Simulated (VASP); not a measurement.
**SrTiO3: single point with PBEsol**

The system is SrTiO3.

```xyz
5
Lattice="3.8914 0.0000 0.0000 0.0000 3.8914 0.0000 0.0000 0.0000 3.8914" Properties=species:S:1:pos:R:3 pbc="T T T"
Sr    0.0000    0.0000    0.0000
O     1.9457    1.9457    0.0000
O     0.0000    1.9457    1.9457
O     1.9457    0.0000    1.9457
Ti    1.9457    1.9457    1.9457
```

```yaml
Program: VASP 6.6.1
Task: single point
Functional: PBEsol
Potentials_or_basis: VASP PAW PBE potentials, release 64 (Sr_sv, O, Ti_sv)
Cutoff: 600 eV
k_mesh: 8 × 8 × 8
Occupations: gaussian, width 0.02 eV
Spin: no spin polarisation
Dipole_correction: no
Further_INCAR_settings: ALGO = Normal; EDIFF = 1e-06; NBANDS = 28
```

The pressure is 0.5 GPa and the band gap on the k mesh is 1.82 eV (least direct gap 2.17 eV).

Levels at points of the mesh, in eV from the valence-band top:
| k point | band 16 | band 17 | band 18 | band 19 | band 20 | band 21 | band 22 | band 23 | band 24 | band 25 |
| --- | --- | --- | --- | --- | --- | --- | --- | --- | --- | --- |
| (0.00, 0.00, 0.00) | -1.20 | -1.20 | -0.35 | -0.35 | -0.35 | 1.82 | 1.82 | 1.82 | 4.41 | 4.41 |
| (0.50, 0.00, 0.00) | -2.42 | -2.42 | -2.07 | -0.74 | -0.74 | 2.00 | 3.83 | 3.83 | 4.43 | 6.65 |
| (0.50, 0.50, 0.00) | -2.95 | -1.74 | -1.60 | -1.60 | -0.10 | 3.84 | 3.84 | 4.29 | 5.41 | 7.90 |
| (0.50, 0.50, 0.50) | -3.81 | -3.81 | 0.00 | 0.00 | 0.00 | 4.53 | 4.53 | 4.53 | 6.90 | 6.90 |

Run time: 66 s on 1 thread of Intel Xeon 8481C, on a shared host, peak memory 0.22 GiB.

Caveat: the PAW data sets were made with another functional, which shifts forces and pressure a little. A k mesh can miss the band edges.
